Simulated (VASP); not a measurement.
GeCF2: single point with PBE

GeCF2, a slab with vacuum:

```xyz
4
Lattice="3.2974 0.0000 0.0000 -1.6487 2.8556 0.0000 0.0000 0.0000 30.6623" Properties=species:S:1:pos:R:3 pbc="T T T"
C     0.0000    1.9037   10.2699
Ge    1.6487    0.9519    9.6872
F     0.0000    1.9037   11.6806
F     1.6487    0.9519    7.9709
```

```json
{
  "Program": "VASP 6.6.1",
  "Task": "single point",
  "Functional": "PBE",
  "Potentials or basis": "VASP PAW PBE potentials, release 64 (C, Ge_d, F)",
  "Cutoff": "520 eV",
  "k mesh": "6 × 6 × 1",
  "Occupations": "methfessel-paxton, width 0.5 eV",
  "Spin": "no spin polarisation",
  "Dipole correction": "yes",
  "Further INCAR settings": "ALGO = Normal; EDIFF = 1e-06; NBANDS = 24; NELMDL = -8"
}
```

The largest force is 0.810 eV/Å and the band gap on the k mesh is 1.85 eV.

Forces in eV/Å, atoms in the order of the input:
```
C    0.000  0.000 -0.249
Ge   0.000  0.000  0.442
F    0.000  0.000  0.617
F    0.000  0.000 -0.810
```

Levels at points of the mesh, in eV from the valence-band top:
```tsv
k point	band 12	band 13	band 14	band 15	band 16	band 17	band 18	band 19	band 20	band 21
(0.00, 0.00, 0.00)	-4.81	-3.20	-3.20	0.00	0.00	1.85	3.92	6.48	7.00	7.00
(0.50, 0.00, 0.00)	-5.50	-3.83	-3.46	-3.28	-1.22	3.44	5.65	6.42	9.59	10.87
```

Run time: 2.4 min on 1 thread of Intel Xeon 8481C (shared host), peak memory 0.46 GiB.
